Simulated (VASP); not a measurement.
# C (P6_3/mmc) in VASP: notebook, part 2 of 2

VASP 6.6.1. The steps go on from the part before.

### 4 Single point, revPBE (13.53 Å³/atom)

This run uses another cell than the first one, of 13.53 Å³/atom.

Input file INCAR:

```
SYSTEM = C
ALGO = Normal
EDIFF = 1E-6
ENCUT = 600
GGA = RE
GGA_COMPAT = .FALSE.
ISIF = 2
ISMEAR = -1
LASPH = .TRUE.
LCHARG = .FALSE.
LREAL = .FALSE.
LWAVE = .FALSE.
NBANDS = 11
NELM = 120
PREC = Accurate
SIGMA = 0.1
```

Input file KPOINTS:

```
k-points
0
G
  23 23 4
  0 0 0
```

Input file POSCAR:

```
C
1.0
    1.7953103514      0.0000000000      0.0000000000
   -0.8976551757      1.5547843720      0.0000000000
    0.0000000000      0.0000000000      9.6965389686
C
2
Direct
    0.3333333333      0.6666666667      0.2500000000
    0.6666666667      0.3333333333      0.7500000000
```

Potentials or basis: VASP PAW PBE potentials, release 64 (C).

The run is started by

```bash
cat potpaw_PBE.64/C/POTCAR > POTCAR
mpirun -np 1 vasp_std > vasp.out
```

OUTCAR:

```text
SYSTEM = C
   EDIFF = 1E-6
   ENCUT = 600
   GGA = RE
   ISIF = 2
   ISMEAR = -1
   LASPH = .TRUE.
   LREAL = .FALSE.
   NELM = 120
   PREC = Accurate

 ion  position               nearest neighbor table
   1  0.333  0.667  0.250-
   2  0.667  0.333  0.750-

  LATTYP: Found a hexagonal cell.
 ALAT       =     1.7953103514
 C/A-ratio  =     5.4010377432

  Lattice vectors:

 A1 = (   1.7953103514,   0.0000000000,   0.0000000000)
 A2 = (  -0.8976551757,   1.5547843720,   0.0000000000)
 A3 = (   0.0000000000,   0.0000000000,   9.6965389686)

Analysis of symmetry for initial positions (statically):
=====================================================================
 Subroutine PRICEL returns:
 Original cell was already a primitive cell.

 Routine SETGRP: Setting up the symmetry group for a
 hexagonal supercell.

 Subroutine GETGRP returns: Found 24 space group operations
 (whereof 12 operations were pure point group operations)
 out of a pool of 24 trial point group operations.

The static configuration has the point symmetry D_3d.
 The point group associated with its full space group is D_6h.

Analysis of symmetry for dynamics (positions and initial velocities):
=====================================================================
 Subroutine PRICEL returns:
 Original cell was already a primitive cell.

 Routine SETGRP: Setting up the symmetry group for a
 hexagonal supercell.

 Subroutine GETGRP returns: Found 24 space group operations
 (whereof 12 operations were pure point group operations)
 out of a pool of 24 trial point group operations.

The dynamic configuration has the point symmetry D_3d.
 The point group associated with its full space group is D_6h.

 Subroutine INISYM returns: Found 24 space group operations
 (whereof 12 operations are pure point group operations),
 and found     1 'primitive' translations

----------------------------------------------------------------------------------------

                                     Primitive cell
[... 117 lines left out ...]
   LHFCALC =     F    Hartree Fock is set to
   AEXX    =    0.0000 exact exchange contribution
   IVDW    =     0    specifies the selected vdW correction
   LEPSILON=     F    determine dielectric tensor
   LRPA    =     F    only Hartree local field effects (RPA)
 non-spin polarized calculation
  energy-cutoff  :      600.00
  volume of cell :       27.07
 maximum number of plane-waves:       951
   NGX =  7   NGY =  7   NGZ = 39

 number of electron       8.0000000 magnetization

 Free energy of the ion-electron system (eV)
  ---------------------------------------------------
  ext. energy  EPLUGINS =         0.00000000
  ---------------------------------------------------
  free energy    TOTEN  =        -9.89656028 eV

  energy without entropy =       -9.87197151  energy(sigma->0) =       -9.88426590

 E-fermi :   1.9403     XC(G=0):  -7.9269

 val. band max:        1.9394002787   @ k =   0.3043   0.1304   0.5000
 cond. band min:       1.9415534850   @ k =   0.3043   0.1304   0.2500
 fundamental gap:      0.0021532062
 Fermi energy:         1.9402989436

 k-point     1 :       0.0000    0.0000    0.0000
  band No.  band energies     occupation
      1     -17.6926      2.00000
      2     -17.6846      2.00000
      3      -5.4019      2.00000
      4      -5.2131      2.00000
      5       5.3330      0.00000
      6       7.8956      0.00000
      7      10.1761      0.00000
      8      15.7236      0.00000
      9      16.3308      0.00000
     10      16.3308      0.00000
     11      16.3309      0.00000
[... 309 lines left out ...]
 k-point    24 :       0.0870    0.0870    0.0000
  band No.  band energies     occupation
      1     -16.6092      2.00000
      2     -16.6017      2.00000
      3      -4.1560      2.00000
      4      -3.9767      2.00000
      5       6.6343      0.00000
      6       9.2104      0.00000
      7      10.9440      0.00000
      8      13.2925      0.00000
      9      13.9794      0.00000
     10      14.3430      0.00000
     11      14.3431      0.00000

 [... further k-points ...]

------------------------ aborting loop because EDIFF is reached ----------------------------------------

  FORCE on cell =-STRESS in cart. coord.  units (eV):
  Direction    XX          YY          ZZ          XY          YZ          ZX
  --------------------------------------------------------------------------------------
  -------------------------------------------------------------------------------------
  Total       -1.3149361     -1.3149361      0.0051100      0.0000000      0.0000000      0.0000000
  in kB      -77.8374848    -77.8374848      0.3024861      0.0000000      0.0000000      0.0000000
  external PRESSURE =     -51.7908278 kB  Pullay stress =       0.0000000 kB

 VOLUME and BASIS-vectors are now :
 -----------------------------------------------------------------------------
  energy-cutoff  :      600.00
  volume of cell :       27.07
      direct lattice vectors                 reciprocal lattice vectors
     1.795310351  0.000000000  0.000000000     0.557006759  0.321588002  0.000000000
    -0.897655176  1.554784372  0.000000000     0.000000000  0.643176004  0.000000000
     0.000000000  0.000000000  9.696538969     0.000000000  0.000000000  0.103129581

 POSITION                                       TOTAL-FORCE (eV/Angst)
 -----------------------------------------------------------------------------------
     -0.00000      1.03652      2.42413         0.000000     -0.000000      0.000000
      0.89766      0.51826      7.27240        -0.000000      0.000000      0.000000
 -----------------------------------------------------------------------------------
    total drift:                               -0.000000      0.000000     -0.000000

  FREE ENERGIE OF THE ION-ELECTRON SYSTEM (eV)
  ---------------------------------------------------
  free  energy   TOTEN  =        -9.8965602797 eV

  energy  without entropy=       -9.8719715122  energy(sigma->0) =       -9.88426590
```

It took 47 s on 1 thread of Intel Xeon 8481C, shared host; peak memory 0.17 GiB.

Results:

```yaml
Free_energy: -9.8966 eV
Pressure: -5.2 GPa
Band_gap_on_the_k_mesh: zero (bands 4 and 5 overlap by 1.51 eV)
```

Levels at points of the mesh, in eV from the Fermi level:
```tsv
k point	band 1	band 2	band 3	band 4	band 5	band 6	band 7	band 8	band 9
(0.00, 0.00, 0.00)	-19.63	-19.62	-7.34	-7.15	3.39	5.96	8.24	13.78	14.39
(0.00, 0.00, 0.50)	-19.63	-19.63	-7.25	-7.25	4.29	4.29	10.96	10.96	14.39
```

Caveat: the stress differs along the axes, from -8 to 0 GPa; the PAW data sets were made with another functional, which shifts forces and pressure a little; this functional lacks dispersion, which binds layers or chains, so the pressure and a relaxed spacing across them are unreliable.

### 5 The runs side by side

| cell | gap on the mesh (eV) | pressure (GPa) |
| --- | --- | --- |
| a = 1.705, b = 1.705, c = 9.211 Å, angles 90.0, 90.0, 120.0°, 2 atoms | none | 3.8 |
| a = 1.681, b = 1.681, c = 9.081 Å, angles 90.0, 90.0, 120.0°, 2 atoms | none | 9.6 |
| a = 1.795, b = 1.795, c = 9.697 Å, angles 90.0, 90.0, 120.0°, 2 atoms | none | -5.2 |

Alike in all rows: task single point; level revPBE; potentials or basis VASP PAW PBE potentials, release 64 (C); no spin polarisation; k mesh 23 × 23 × 4; cutoff (eV) 600; smearing fermi-dirac 0.1 eV.

Caveats: the PAW data sets were made with another functional, which shifts forces and pressure a little; this functional lacks dispersion, which binds layers or chains, so the pressure and a relaxed spacing across them are unreliable; the stress differs along the axes, from 0 to 6 GPa (at least some runs); the stress differs along the axes, from 0 to 14 GPa (at least some runs); the stress differs along the axes, from -8 to 0 GPa (at least some runs).

Total energies depend on the potentials used, so only differences within one code and one set of settings carry meaning.

The gap in the log of VASP goes by the Fermi energy; the results here count the filled bands.